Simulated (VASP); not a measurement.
# Cd3O4 (Pm-3m) in VASP: single point with PBE

Aim: the single point of Cd3O4 with PBE.

Program: VASP 6.6.1. These are calculated values, not measurements. Logs are shortened: lines on timing, memory, paths and dates and some standing lists are left out, and cuts for length are marked.

### 1 The cell of the first run

It takes space group Pm-3m (No. 221, cubic). Conventional cell: a = 4.700 Å, b = 4.700 Å, c = 4.700 Å, α = 90.00°, β = 90.00°, γ = 90.00°. Cd (site symmetry 4/mmm) has 6 O at 2.35 Å within 3.1 Å. Within 3.1 Å of O (site symmetry m-3m) lie 6 Cd at 2.35 Å. O (site symmetry 4/mmm) has 4 Cd at 2.35 Å within 3.1 Å.

### 2 Single point, PBE, collinear spin, ferromagnetic start

POSCAR reads:

```
Cd3O4
1.0
    4.7000000000      0.0000000000      0.0000000000
    0.0000000000      4.7000000000      0.0000000000
    0.0000000000      0.0000000000      4.7000000000
Cd O
3 4
Direct
    0.0000000000      0.5000000000      0.5000000000
    0.5000000000      0.0000000000      0.5000000000
    0.5000000000      0.5000000000      0.0000000000
    0.5000000000      0.5000000000      0.5000000000
    0.5000000000      0.0000000000      0.0000000000
    0.0000000000      0.5000000000      0.0000000000
    0.0000000000      0.0000000000      0.5000000000
```

INCAR.step1 reads:

```
PREC = Accurate
ENCUT = 520
EDIFF = 1E-6
ISMEAR = -1
SIGMA = 0.01
LREAL = False
LASPH = True
NELM = 200
ALGO = Normal
ISIF = 2
LWAVE = False
LCHARG = True
ISPIN = 2
MAGMOM = 0 0 0 0.5 0.5 0.5 0.5
GGA = PE
NBANDS = 43
NELECT = 61.0
GGA_COMPAT = False
NEDOS = 2001
LORBIT = 11
```

INCAR.step2 reads:

```
PREC = Accurate
ENCUT = 520
EDIFF = 1E-6
ISMEAR = 0
SIGMA = 0.01
LREAL = False
LASPH = True
NELM = 200
ALGO = Normal
ISIF = 2
LWAVE = False
LCHARG = False
ISPIN = 2
MAGMOM = 0 0 0 0.5 0.5 0.5 0.5
LORBIT = 11
GGA = PE
NBANDS = 43
NEDOS = 2001
ICHARG = 11
NELECT = 61.0
GGA_COMPAT = False
```

KPOINTS reads:

```
Automatic mesh
0
Gamma
  1 1 1
```

Potentials or basis: VASP PAW PBE potentials, release 64 (Cd, O).

Run with:

```console
> cat potpaw_PBE.64/Cd/POTCAR potpaw_PBE.64/O/POTCAR > POTCAR
> cp INCAR.step1 INCAR
> mpirun -np 1 vasp_std > vasp.out
> cp INCAR.step2 INCAR
> mpirun -np 1 vasp_std > vasp.out
```

OUTCAR:

```text
PREC = Accurate
   ENCUT = 520
   EDIFF = 1E-6
   ISMEAR = 0
   LREAL = False
   LASPH = True
   NELM = 200
   ISIF = 2
   ISPIN = 2
   LORBIT = 11
   GGA = PE
   ICHARG = 11
   NELECT = 61.0

 ion  position               nearest neighbor table
   1  0.000  0.500  0.500-   4 2.35   6 2.35   7 2.35   6 2.35   7 2.35   4 2.35   3 3.32   2 3.32
                             2 3.32   2 3.32   3 3.32   3 3.32   3 3.32   2 3.32
   2  0.500  0.000  0.500-   4 2.35   5 2.35   7 2.35   5 2.35   4 2.35   7 2.35   3 3.32   1 3.32
                             3 3.32   1 3.32   3 3.32   1 3.32   3 3.32   1 3.32
   3  0.500  0.500  0.000-   4 2.35   5 2.35   6 2.35   4 2.35   5 2.35   6 2.35   2 3.32   2 3.32
                             2 3.32   1 3.32   2 3.32   1 3.32   1 3.32   1 3.32
   4  0.500  0.500  0.500-   1 2.35   2 2.35   3 2.35   3 2.35   2 2.35   1 2.35
   5  0.500  0.000  0.000-   2 2.35   3 2.35   2 2.35   3 2.35
   6  0.000  0.500  0.000-   1 2.35   3 2.35   1 2.35   3 2.35
   7  0.000  0.000  0.500-   1 2.35   2 2.35   1 2.35   2 2.35

  LATTYP: Found a simple cubic cell.
 ALAT       =     4.7000000000

  Lattice vectors:

 A1 = (   4.7000000000,   0.0000000000,   0.0000000000)
 A2 = (   0.0000000000,   4.7000000000,   0.0000000000)
 A3 = (   0.0000000000,   0.0000000000,   4.7000000000)

Analysis of symmetry for initial positions (statically):
=====================================================================
 Subroutine PRICEL returns:
 Original cell was already a primitive cell.

 Routine SETGRP: Setting up the symmetry group for a
 simple cubic supercell.

 Subroutine GETGRP returns: Found 48 space group operations
 (whereof 48 operations were pure point group operations)
 out of a pool of 48 trial point group operations.

The static configuration has the point symmetry O_h .

Analysis of symmetry for dynamics (positions and initial velocities):
=====================================================================
 Subroutine PRICEL returns:
 Original cell was already a primitive cell.

 Routine SETGRP: Setting up the symmetry group for a
 simple cubic supercell.

 Subroutine GETGRP returns: Found 48 space group operations
 (whereof 48 operations were pure point group operations)
 out of a pool of 48 trial point group operations.

The dynamic configuration has the point symmetry O_h .

Analysis of structural, dynamic, and magnetic symmetry:
=====================================================================
 Subroutine PRICEL returns:
 Original cell was already a primitive cell.

 Routine SETGRP: Setting up the symmetry group for a
 simple cubic supercell.
[... 132 lines left out ...]
  ---------------------------------------------------
  ext. energy  EPLUGINS =         0.00000000
  ---------------------------------------------------
  free energy    TOTEN  =       -24.19402696 eV

  energy without entropy =      -24.18314434  energy(sigma->0) =      -24.18858565

 E-fermi :   0.6521     XC(G=0): -10.5997

 val. band max:        0.6487746431   @ k =   0.0000   0.0000   0.0000
 cond. band min:       0.6532249708   @ k =   0.0000   0.0000   0.0000
 fundamental gap:      0.0044503276
 Fermi energy:         0.6521402283

 spin component 1

 k-point     1 :       0.0000    0.0000    0.0000
  band No.  band energies     occupation
      1     -16.4353      1.00000
      2     -15.8536      1.00000
      3     -15.8536      1.00000
      4     -15.8131      1.00000
      5      -6.9828      1.00000
      6      -6.9828      1.00000
[... 34 lines left out ...]
     41      12.0356      0.00000
     42      14.0605      0.00000
 Fermi energy:         0.6521402283

 spin component 2

 k-point     1 :       0.0000    0.0000    0.0000
  band No.  band energies     occupation
      1     -16.0432      1.00000
      2     -15.3366      1.00000
      3     -15.0434      1.00000
      4     -15.0434      1.00000
      5      -6.9269      1.00000
      6      -6.9269      1.00000
[... 34 lines left out ...]
     41      12.2857      0.00000
     42      14.3649      0.00000
 [bands above 42 left out]

------------------------ aborting loop because EDIFF is reached ----------------------------------------

  FORCE on cell =-STRESS in cart. coord.  units (eV):
  Direction    XX          YY          ZZ          XY          YZ          ZX
  --------------------------------------------------------------------------------------
  -------------------------------------------------------------------------------------
  Total        1.0415876      1.0415876      1.0415876     -0.0000000     -0.0000000      0.0000000
  in kB       16.0735867     16.0735867     16.0735867     -0.0000000     -0.0000000      0.0000000
  external PRESSURE =      16.0735867 kB  Pullay stress =       0.0000000 kB

 VOLUME and BASIS-vectors are now :
 -----------------------------------------------------------------------------
  energy-cutoff  :      520.00
  volume of cell :      103.82
      direct lattice vectors                 reciprocal lattice vectors
     4.700000000  0.000000000  0.000000000     0.212765957  0.000000000  0.000000000
     0.000000000  4.700000000  0.000000000     0.000000000  0.212765957  0.000000000
     0.000000000  0.000000000  4.700000000     0.000000000  0.000000000  0.212765957

 POSITION                                       TOTAL-FORCE (eV/Angst)
 -----------------------------------------------------------------------------------
      0.00000      2.35000      2.35000         0.000000      0.000000      0.000000
      2.35000      0.00000      2.35000         0.000000      0.000000      0.000000
      2.35000      2.35000      0.00000         0.000000      0.000000      0.000000
      2.35000      2.35000      2.35000         0.000000      0.000000      0.000000
      2.35000      0.00000      0.00000         0.000000      0.000000      0.000000
      0.00000      2.35000      0.00000         0.000000      0.000000      0.000000
      0.00000      0.00000      2.35000         0.000000      0.000000      0.000000
 -----------------------------------------------------------------------------------
    total drift:                                0.000000      0.000000      0.000000

  FREE ENERGIE OF THE ION-ELECTRON SYSTEM (eV)
  ---------------------------------------------------
  free  energy   TOTEN  =       -24.1940269586 eV

  energy  without entropy=      -24.1831443374  energy(sigma->0) =      -24.18858565

 total charge

# of ion       s       p       d       tot
------------------------------------------
    1        0.133   0.458   9.581  10.172
    2        0.133   0.458   9.581  10.172
    3        0.133   0.458   9.581  10.172
    4        1.577   3.425   0.000   5.002
    5        1.577   3.303   0.000   4.880
    6        1.577   3.303   0.000   4.880
    7        1.577   3.303   0.000   4.880
--------------------------------------------------
tot          6.709  14.709  28.742  50.159

 magnetization (x)

# of ion       s       p       d       tot
------------------------------------------
    1        0.090  -0.007  -0.003   0.081
    2        0.090  -0.007  -0.003   0.081
    3        0.090  -0.007  -0.003   0.081
    4        0.047  -0.000   0.000   0.047
    5        0.033   0.440   0.000   0.473
    6        0.033   0.440   0.000   0.473
    7        0.033   0.440   0.000   0.473
--------------------------------------------------
tot          0.418   1.299  -0.008   1.709
```

OUTCAR.step1:

```text
PREC = Accurate
   ENCUT = 520
   EDIFF = 1E-6
   ISMEAR = -1
   LREAL = False
   LASPH = True
   NELM = 200
   ISIF = 2
   ISPIN = 2
[... 348 lines left out ...]
    6        1.574   3.326   0.000   4.900
    7        1.574   3.326   0.000   4.900
--------------------------------------------------
tot          6.649  14.780  28.742  50.171

 magnetization (x)

# of ion       s       p       d       tot
------------------------------------------
    1        0.077  -0.007  -0.003   0.067
    2        0.077  -0.007  -0.003   0.067
    3        0.077  -0.007  -0.003   0.067
    4        0.040  -0.001   0.000   0.039
    5        0.029   0.416   0.000   0.446
    6        0.029   0.416   0.000   0.446
    7        0.029   0.416   0.000   0.446
--------------------------------------------------
tot          0.358   1.227  -0.008   1.578
```

OSZICAR.step1:

```text
N       E                     dE             d eps       ncg     rms          rms(c)
DAV:   1     0.517445059092E+03    0.51745E+03   -0.32529E+04   172   0.141E+03
DAV:   2     0.117119080850E+00   -0.51733E+03   -0.48696E+03   186   0.379E+02
[... 13 lines left out ...]
DAV:  60    -0.242090128092E+02   -0.98864E-05   -0.18151E-05   180   0.354E-02    0.121E-01
DAV:  61    -0.242089985611E+02    0.14248E-04   -0.16205E-05   180   0.332E-02    0.970E-02
DAV:  62    -0.242089989887E+02   -0.42762E-06   -0.10990E-05   172   0.275E-02    0.576E-02
DAV:  63    -0.242089902085E+02    0.87802E-05   -0.40198E-06   156   0.167E-02    0.319E-02
DAV:  64    -0.242089889271E+02    0.12814E-05   -0.13193E-06   140   0.976E-03    0.203E-02
DAV:  65    -0.242089887212E+02    0.20587E-06   -0.36728E-07   105   0.521E-03
   1 F= -.24208989E+02 E0= -.24195213E+02  d E =-.275507E-01  mag=     2.1633
```

It took 2 min on 1 thread of Intel Xeon 8481C, shared host; peak memory 0.24 GiB.

Results:

```yaml
Net_moment: 2.16 μB per cell
Site_moments: Cd +0.08; O +0.05, +0.47 (each value once) μB
Valence_electrons_inside_the_program's_atomic_spheres: Cd 10.17; O 5.00, 4.88 (each value once)
```

Caveat: the k points lie up to 1.34 Å⁻¹ apart, too coarse for converged energies, forces and pressures; the cell carries a net charge on a neutralising background, which shifts energy and pressure; the cell is charged against a uniform background, so pressure and absolute levels hang on convention.
